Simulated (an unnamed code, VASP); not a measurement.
Two plane-wave programs on Bi

```
Bi
1.0
     4.60709    0.00000    0.00000
    -2.30354    3.98985    0.00000
     0.00000    0.00000   11.47413
Bi
2
Direct
  0.33333 0.66667 0.25000
  0.66667 0.33333 0.75000
```

Change from the starting cell: strain +0.015 along x and y, -0.030 along z, atoms carried along.

Alike in both runs: task single point; functional PBEsol; k mesh 12 × 12 × 4; occupations gaussian, width 0.15 eV; no spin polarisation.

|  | VASP | unnamed code |
| --- | --- | --- |
| version | VASP 6.6.1 | unnamed code |
| potentials or method | VASP PAW PBE potentials, release 64 (Bi_d) | scalar-relativistic, plane waves, PAW |
| plane-wave cutoff (eV) | 520 | 420 |
| valence electrons in the cell | 30 | 30 |

|  | VASP | unnamed code | unnamed code less VASP |
| --- | --- | --- | --- |
| gap on the k mesh at the Fermi level (eV) | none | none | - |
| pressure (GPa) | -3.4 | -3.4 | +0.01 |
| traceless stress, the component that is largest in VASP (GPa) | 2.88 | 2.88 | +0.003 |

VASP's potentials were made for PBE, not for PBEsol. A gap of «none» marks a metal or a gap that the smearing closes.

Neither program's run includes spin-orbit coupling.
